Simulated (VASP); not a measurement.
The system is TbMo.

```xyz
2
Lattice="0.0000 2.8771 2.8771 2.8771 0.0000 2.8771 2.8771 2.8771 0.0000" Properties=species:S:1:pos:R:3 pbc="T T T"
Tb    0.0000    0.0000    0.0000
Mo    2.8771    2.8771    2.8771
```

The cell was generated, and may not be a known phase.

| Quantity | Value |
| --- | --- |
| Program | VASP 6.6.1 |
| Task | relaxation of cell and atoms |
| Functional | PBE |
| Potentials or basis | VASP PAW PBE potentials, release 64 (Tb, Mo_sv) |
| Cutoff | 690 eV |
| k mesh | 16 × 16 × 16 |
| Occupations | gaussian, width 0.1 eV |
| Spin | no spin polarisation |

At the start: pressure -7.4 GPa; volume 23.82 Å³/atom.

Task: How do energy, volume and symmetry change on relaxing?

Result: Over 3 steps the energy falls by 71.5 meV/atom and the volume is 21.03 Å³/atom (-11.7 %); space group Fm-3m (No. 225, to 0.1 Å) before and after.

Step by step:
```
step  energy change (eV)  largest force (eV/Å)  pressure (GPa)  volume (Å³)
   1              0.0000                0.0000           -7.40        47.63
   2             -0.1268                0.0000            3.29        40.45
   3             -0.1430                0.0000            0.00        42.06
```

Final structure:
```
Tb Mo
1.0
     0.00000    2.76023    2.76023
     2.76023    0.00000    2.76023
     2.76023    2.76023    0.00000
Tb Mo
1 1
Direct
  0.00000 0.00000 0.00000
  0.50000 0.50000 0.50000
```

Caveat: semilocal functionals describe open f shells poorly, which spoils levels, moments and volumes.

Cost: the PBE cell relaxation behind this (2 atoms in its input) took 32 min of wall time on 4 MPI ranks of Intel Xeon Platinum 8259CL (Skylake/Cascade Lake). The command was `mpirun -np 4 vasp_std > vasp.out`. The host was shared with other jobs.
